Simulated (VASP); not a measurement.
# CrCN (P6_3/mmc) in VASP: further runs

CrCN is run at these levels: PBE; tasks: single point, relaxation of cell and atoms.

Program: VASP 6.6.1. These are calculated values, not measurements. Logs are shortened: lines on timing, memory, paths and dates and some standing lists are left out, and cuts for length are marked.

**1. The cell of the first run**

The structure is hexagonal, space group P6_3/mmc (No. 194). The conventional cell has a = 3.244 Å, b = 3.244 Å, c = 5.198 Å, α = 90.00°, β = 90.00°, γ = 120.00°. Cr (site symmetry -3m) has 6 C at 2.28 Å and 6 N at 2.28 Å and 2 Cr at 2.60 Å within 3.0 Å. Within 2.6 Å of C (site symmetry -6m2) lie 5 N at 1.87 to 2.60 Å and 6 Cr at 2.28 Å. Within 2.6 Å of N (site symmetry -6m2) lie 5 C at 1.87 to 2.60 Å and 6 Cr at 2.28 Å.

The cell was generated, and may not be a known phase.

**2. Single point, PBE**

File INCAR:

```
SYSTEM = CrCN
  ALGO = Normal
  EDIFF = 1E-6
  ENCUT = 520
  GGA = PE
  ISIF = 2
  ISMEAR = 0
  LASPH = .TRUE.
  LCHARG = .TRUE.
  LELF = .TRUE.
  LREAL = .FALSE.
  LVHAR = .TRUE.
  LWAVE = .FALSE.
  NBANDS = 30
  NELM = 80
  PREC = Accurate
  SIGMA = 0.1
```

File KPOINTS:

```
k-points
0
G
  12 12 8
  0 0 0
```

File POSCAR:

```
CrCN
1.0
    3.2439924280      0.0000000000      0.0000000000
   -1.6219962140      2.8093798523      0.0000000000
    0.0000000000      0.0000000000      5.1981673243
Cr C N
2 2 2
Direct
    0.0000000000      0.0000000000      0.0000000000
    0.0000000000      0.0000000000      0.5000000000
    0.3333333333      0.6666666667      0.2500000000
    0.6666666667      0.3333333333      0.7500000000
    0.3333333333      0.6666666667      0.7500000000
    0.6666666667      0.3333333333      0.2500000000
```

Potentials or basis: VASP PAW PBE potentials, release 64 (Cr_pv, C, N).

Launch:

```console
cat potpaw_PBE.64/Cr_pv/POTCAR potpaw_PBE.64/C/POTCAR potpaw_PBE.64/N/POTCAR > POTCAR
mpirun -np 1 vasp_std > vasp.out
```

OUTCAR:

```text
SYSTEM = CrCN
   EDIFF = 1E-6
   ENCUT = 520
   GGA = PE
   ISIF = 2
   ISMEAR = 0
   LASPH = .TRUE.
   LREAL = .FALSE.
   NELM = 80
   PREC = Accurate

 ion  position               nearest neighbor table
   1  0.000  0.000  0.000-   3 2.28   4 2.28   5 2.28   6 2.28   3 2.28   5 2.28   4 2.28   6 2.28
                             4 2.28   6 2.28   3 2.28   5 2.28   2 2.60   2 2.60
   2  0.000  0.000  0.500-   3 2.28   4 2.28   5 2.28   6 2.28   3 2.28   5 2.28   4 2.28   6 2.28
                             4 2.28   6 2.28   3 2.28   5 2.28   1 2.60   1 2.60
   3  0.333  0.667  0.250-   6 1.87   6 1.87   6 1.87   1 2.28   2 2.28   2 2.28   1 2.28   2 2.28
                             1 2.28
   4  0.667  0.333  0.750-   5 1.87   5 1.87   5 1.87   1 2.28   2 2.28   1 2.28   2 2.28   1 2.28
                             2 2.28
   5  0.333  0.667  0.750-   4 1.87   4 1.87   4 1.87   1 2.28   2 2.28   2 2.28   1 2.28   2 2.28
                             1 2.28
   6  0.667  0.333  0.250-   3 1.87   3 1.87   3 1.87   1 2.28   2 2.28   1 2.28   2 2.28   1 2.28
                             2 2.28

  LATTYP: Found a hexagonal cell.
 ALAT       =     3.2439924280
 C/A-ratio  =     1.6023981066

  Lattice vectors:

 A1 = (   3.2439924280,   0.0000000000,   0.0000000000)
 A2 = (  -1.6219962140,   2.8093798523,   0.0000000000)
 A3 = (   0.0000000000,   0.0000000000,   5.1981673243)

Analysis of symmetry for initial positions (statically):
=====================================================================
 Subroutine PRICEL returns:
 Original cell was already a primitive cell.

 Routine SETGRP: Setting up the symmetry group for a
 hexagonal supercell.

 Subroutine GETGRP returns: Found 24 space group operations
 (whereof 12 operations were pure point group operations)
 out of a pool of 24 trial point group operations.

The static configuration has the point symmetry D_3d.
 The point group associated with its full space group is D_6h.

Analysis of symmetry for dynamics (positions and initial velocities):
=====================================================================
 Subroutine PRICEL returns:
 Original cell was already a primitive cell.

 Routine SETGRP: Setting up the symmetry group for a
 hexagonal supercell.

 Subroutine GETGRP returns: Found 24 space group operations
 (whereof 12 operations were pure point group operations)
 out of a pool of 24 trial point group operations.

The dynamic configuration has the point symmetry D_3d.
 The point group associated with its full space group is D_6h.

 Subroutine INISYM returns: Found 24 space group operations
 (whereof 12 operations are pure point group operations),
 and found     1 'primitive' translations

----------------------------------------------------------------------------------------

                                     Primitive cell

  volume of cell :      47.3741

  direct lattice vectors                    reciprocal lattice vectors
     3.243992428  0.000000000  0.000000000     0.308262125  0.177975221  0.000000000
    -1.621996214  2.809379852  0.000000000     0.000000000  0.355950442  0.000000000
     0.000000000  0.000000000  5.198167324     0.000000000  0.000000000  0.192375493

  length of vectors
     3.243992428  3.243992428  5.198167324     0.355950442  0.355950442  0.192375493

  position of ions in fractional coordinates (direct lattice)
     0.000000000  0.000000000  0.000000000
     0.000000000  0.000000000  0.500000000
     0.333333333  0.666666667  0.250000000
     0.666666667  0.333333333  0.750000000
     0.333333333  0.666666667  0.750000000
     0.666666667  0.333333333  0.250000000

  ion indices of the primitive-cell ions
   primitive index   ion index
                 1           1
                 2           2
                 3           3
                 4           4
                 5           5
                 6           6

----------------------------------------------------------------------------------------

 KPOINTS: k-points

Automatic generation of k-mesh.
 Grid dimensions read from file:
 generate k-points for:   12   12    8

 Generating k-lattice:

  Cartesian coordinates                     Fractional coordinates (reciprocal lattice)
     0.025688510  0.014831268  0.000000000     0.083333333  0.000000000  0.000000000
     0.000000000  0.029662537  0.000000000     0.000000000  0.083333333  0.000000000
     0.000000000  0.000000000  0.024046937     0.000000000  0.000000000  0.125000000

  Length of vectors
     0.029662537  0.029662537  0.024046937

  Shift w.r.t. Gamma in fractional coordinates (k-lattice)
     0.000000000  0.000000000  0.000000000

 Subroutine IBZKPT returns following result:
 ===========================================

 Found     95 irreducible k-points:

 Following reciprocal coordinates:
            Coordinates               Weight
  0.000000  0.000000  0.000000      1.000000
  0.083333  0.000000  0.000000      6.000000
  0.166667  0.000000  0.000000      6.000000
  0.250000  0.000000  0.000000      6.000000
  0.333333  0.000000  0.000000      6.000000
  0.416667  0.000000  0.000000      6.000000
[... 16 lines left out ...]
  0.250000  0.000000  0.125000     12.000000
  0.333333  0.000000  0.125000     12.000000
 [... further k-points ...]
   k-points           NKPTS =     95   k-points in BZ     NKDIM =     95   number of bands    NBANDS=     30
   number of dos      NEDOS =    301   number of ions     NIONS =      6
   total plane-waves  NPLWV =  23040
   dimension x,y,z NGX =    24 NGY =   24 NGZ =   40
   dimension x,y,z NGXF=    48 NGYF=   48 NGZF=   80
   ions per type =               2   2   2
   NGX,Y,Z   is equivalent  to a cutoff of  12.30, 12.30, 12.79 a.u.
   NGXF,Y,Z  is equivalent  to a cutoff of  24.60, 24.60, 25.59 a.u.
 SYSTEM =  CrCN
   PREC   = accura    normal or accurate (medium, high low for compatibility)
   ISTART =      0    job   : 0-new  1-cont  2-samecut
   ICHARG =      2    charge: 1-file 2-atom 10-const
   ISPIN  =      1    spin polarized calculation?
   LNONCOLLINEAR =      F non collinear calculations
   LSORBIT =      F    spin-orbit coupling
   LASPH  =      T    aspherical Exc in radial PAW
   ENCUT  =  520.0 eV  38.22 Ry    6.18 a.u.   6.03  6.03  9.67*2*pi/ulx,y,z
   NELM   =     80;   NELMIN=  2; NELMDL= -5     # of ELM steps
   EDIFF  = 0.1E-05   stopping-criterion for ELM
   LREAL  =      F    real-space projection
   EDIFFG = 0.1E-04   stopping-criterion for IOM
   NSW    =      0    number of steps for IOM
   IBRION =     -1    ionic relax: 0-MD 1-quasi-New 2-CG
   NFREE  =      0    steps in history (QN), initial steepest desc. (CG)
   ISIF   =      2    stress and relaxation
   ISYM   =      2    0-nonsym 1-usesym 2-fastsym
   POTIM  = 0.5000    time-step for ionic-motion
   TEBEG  =    0.0;   TEEND  =   0.0 temperature during run
   PSTRESS=    0.0 pullay stress
   NELECT =      42.0000    total number of electrons
   NUPDOWN=      -1.0000    fix difference up-down
   EMIN   =  10.00;   EMAX   =-10.00  energy-range for DOS
   EFERMI =   0.00;   METHOD = LEGACY
   ISMEAR =     0;   SIGMA  =   0.10  broadening in eV -4-tet -1-fermi 0-gaus
   EFERMI_NEDOS =   21; number of points for ismear=-14 and -15
   IALGO  =     38    algorithm
   IMIX   =      4    mixing-type and parameters
     AMIX     =   0.40;   BMIX     =  1.00
     AMIX_MAG =   1.60;   BMIX_MAG =  1.00
  volume/ion in A,a.u.               =       7.90        53.28
  Fermi-wavevector in a.u.,A,eV,Ry     =   1.572695  2.971962 33.652221  2.473368
  Thomas-Fermi vector in A             =   2.674090
   LORBIT       =      0    0 simple, 1 ext, 2 COOP (PROOUT), +10 PAW based schemes
   GGA     = PE    functional components
   LHFCALC =     F    Hartree Fock is set to
   AEXX    =    0.0000 exact exchange contribution
   IVDW    =     0    specifies the selected vdW correction
   LEPSILON=     F    determine dielectric tensor
   LRPA    =     F    only Hartree local field effects (RPA)
 non-spin polarized calculation
 Gauss-broadening in eV      SIGMA  =   0.10
  energy-cutoff  :      520.00
  volume of cell :       47.37
 maximum number of plane-waves:      1302
   NGX = 13   NGY = 13   NGZ = 19

 number of electron      42.0000025 magnetization

 Free energy of the ion-electron system (eV)
  ---------------------------------------------------
  ext. energy  EPLUGINS =         0.00000000
  ---------------------------------------------------
  free energy    TOTEN  =       -42.92282500 eV

  energy without entropy =      -42.90192471  energy(sigma->0) =      -42.91237485

 E-fermi :  10.4657     XC(G=0): -13.5558

 val. band max:       10.4636197045   @ k =   0.1667   0.0833   0.0000
 cond. band min:      10.4672949595   @ k =   0.2500   0.0833   0.0000
 fundamental gap:      0.0036752550
 Fermi energy:        10.4657487077

 k-point     1 :       0.0000    0.0000    0.0000
  band No.  band energies     occupation
      1     -33.4395      2.00000
      2     -33.0397      2.00000
      3     -33.0397      2.00000
      4     -33.0177      2.00000
      5     -32.9922      2.00000
      6     -32.9922      2.00000
[... 22 lines left out ...]
     29      12.1366      0.00000
     30      13.7745      0.00000

 k-point     2 :       0.0833    0.0000    0.0000
  band No.  band energies     occupation
      1     -33.4382      2.00000
      2     -33.0451      2.00000
      3     -33.0410      2.00000
      4     -33.0171      2.00000
      5     -32.9967      2.00000
      6     -32.9933      2.00000
[... 22 lines left out ...]
     29      12.6047      0.00000
     30      13.6716      0.00000

 k-point     3 :       0.1667    0.0000    0.0000
  band No.  band energies     occupation
      1     -33.4346      2.00000
      2     -33.0599      2.00000
      3     -33.0445      2.00000
      4     -33.0157      2.00000
      5     -33.0087      2.00000
      6     -32.9961      2.00000
[... 682 lines left out ...]
     29      13.6344      0.00000
     30      14.4439      0.00000

 k-point    24 :       0.3333    0.0000    0.1250
  band No.  band energies     occupation
      1     -33.4093      2.00000
      2     -33.0978      2.00000
      3     -33.0521      2.00000
      4     -33.0437      2.00000
      5     -33.0278      2.00000
      6     -33.0057      2.00000
[... 22 lines left out ...]
     29      13.8388      0.00000
     30      14.3744      0.00000

 [... further k-points ...]

------------------------ aborting loop because EDIFF is reached ----------------------------------------

  FORCE on cell =-STRESS in cart. coord.  units (eV):
  Direction    XX          YY          ZZ          XY          YZ          ZX
  --------------------------------------------------------------------------------------
  -------------------------------------------------------------------------------------
  Total        0.0298765      0.0298765      0.1015157      0.0000000     -0.0000000      0.0000000
  in kB        1.0104137      1.0104137      3.4332327      0.0000000     -0.0000000      0.0000000
  external PRESSURE =       1.8180201 kB  Pullay stress =       0.0000000 kB

 VOLUME and BASIS-vectors are now :
 -----------------------------------------------------------------------------
  energy-cutoff  :      520.00
  volume of cell :       47.37
      direct lattice vectors                 reciprocal lattice vectors
     3.243992428  0.000000000  0.000000000     0.308262125  0.177975221  0.000000000
    -1.621996214  2.809379852  0.000000000     0.000000000  0.355950442  0.000000000
     0.000000000  0.000000000  5.198167324     0.000000000  0.000000000  0.192375493

 POSITION                                       TOTAL-FORCE (eV/Angst)
 -----------------------------------------------------------------------------------
      0.00000      0.00000      0.00000         0.000000      0.000000      0.000000
      0.00000      0.00000      2.59908         0.000000      0.000000      0.000000
     -0.00000      1.87292      1.29954         0.000000      0.000000      0.000000
      1.62200      0.93646      3.89863        -0.000000     -0.000000     -0.000000
     -0.00000      1.87292      3.89863         0.000000      0.000000     -0.000000
      1.62200      0.93646      1.29954        -0.000000     -0.000000      0.000000
 -----------------------------------------------------------------------------------
    total drift:                               -0.000000      0.000000     -0.000000

  FREE ENERGIE OF THE ION-ELECTRON SYSTEM (eV)
  ---------------------------------------------------
  free  energy   TOTEN  =       -42.9228249976 eV

  energy  without entropy=      -42.9019247053  energy(sigma->0) =      -42.91237485
```

It took 2.2 min on 1 thread of Intel Xeon Platinum 8259CL at 2.50GHz (Skylake/Cascade Lake), shared host; peak memory 0.24 GiB.

Results:

```
Free energy            : -42.9228 eV
Pressure               : 0.2 GPa
Band gap on the k mesh : zero (bands 21 and 22 overlap by 0.97 eV)
```

Caveat: the run has no spin polarisation.

**3. Relaxation of cell and atoms, PBE**

File INCAR:

```
SYSTEM = CrCN
PREC     = Accurate       ! precision mode
ENCUT    = 600            ! plane-wave cutoff, eV
EDIFF    = 1E-6           ! SCF threshold, eV
ISMEAR   = 0              ! smearing method
SIGMA    = 0.1            ! smearing width, eV
LREAL    = .FALSE.        ! projectors in reciprocal space
LASPH    = .TRUE.         ! aspherical terms in the spheres
NELM     = 100            ! most SCF steps
ALGO     = Normal         ! electronic algorithm
ISIF     = 3              ! what is computed and relaxed
LWAVE    = .FALSE.        ! write WAVECAR
LCHARG   = .FALSE.        ! write CHGCAR
GGA      = PE             ! functional
IBRION   = 2              ! ionic algorithm
NSW      = 100            ! ionic steps
EDIFFG   = -0.01          ! ionic threshold
```

File KPOINTS:

```
Automatic mesh
0
G
  12 12 8
  0 0 0
```

POSCAR: that of step 2 with these lines changed.

```diff
@@ -2,5 +2,5 @@
 1.0
-    3.2439924280      0.0000000000      0.0000000000
-   -1.6219962140      2.8093798523      0.0000000000
-    0.0000000000      0.0000000000      5.1981673243
+    3.2438887376      0.0000000000      0.0000000000
+   -1.6219443688      2.8092900538      0.0000000000
+    0.0000000000      0.0000000000      5.2034721085
 Cr C N
```

Potentials or basis: VASP PAW PBE potentials, release 64 (Cr_pv, C, N).

Launch:

```console
cat potpaw_PBE.64/Cr_pv/POTCAR potpaw_PBE.64/C/POTCAR potpaw_PBE.64/N/POTCAR > POTCAR
mpirun -np 1 vasp_std > vasp.out
```

Run time: 4 min. Hardware: 1 thread of Intel Xeon Platinum 8259CL at 2.50GHz (Skylake/Cascade Lake), shared host; peak memory 0.28 GiB.

Results (log left out):

| Quantity | Value |
| --- | --- |
| Free energy | -42.9281 eV |
| Relaxed volume | 7.89 Å³/atom |
| Relaxed cell | a = 3.242 Å, b = 3.242 Å, c = 5.200 Å, α = 90.00°, β = 90.00°, γ = 120.00° |
| Space group after relaxing (to 0.1 Å) | P6_3/mmc (No. 194) |
| Energy gained by relaxing | 0.0 meV/atom |
| Ionic steps | 2 |
| Pressure after relaxing | 0.1 GPa |
| Band gap on the k mesh | zero (bands 21 and 22 overlap by 0.97 eV) |

Final structure:
```yaml
crystal:
  lattice:
    - [3.24202, 0.00000, 0.00000]
    - [-1.62101, 2.80767, 0.00000]
    - [0.00000, 0.00000, 5.19979]
  atoms:
    - { symbol: Cr, position: [0.00000, 0.00000, 0.00000] }
    - { symbol: Cr, position: [0.00000, 0.00000, 0.50000] }
    - { symbol: C, position: [0.33333, 0.66667, 0.25000] }
    - { symbol: C, position: [0.66667, 0.33333, 0.75000] }
    - { symbol: N, position: [0.33333, 0.66667, 0.75000] }
    - { symbol: N, position: [0.66667, 0.33333, 0.25000] }
```

Levels at points of the mesh, in eV from the Fermi level:
```csv
k point,band 17,band 18,band 19,band 20,band 21,band 22,band 23,band 24,band 25
"(0.00, 0.00, 0.00)",-3.51,-2.97,-2.80,-1.06,-1.06,0.21,0.28,0.28,0.63
"(0.50, 0.00, 0.00)",-1.95,-0.90,-0.71,0.12,0.23,0.49,0.87,1.06,1.56
"(0.00, 0.00, 0.50)",-2.43,-2.43,-2.43,-2.43,-0.40,-0.40,0.56,0.56,0.56
"(0.50, 0.00, 0.50)",-2.10,-2.10,-0.30,-0.30,-0.11,-0.11,0.70,0.70,1.56
```

Caveat: the run has no spin polarisation. With open d or f shells a metallic result of PBE can be an artefact of self-interaction; +U or a hybrid may open a gap.
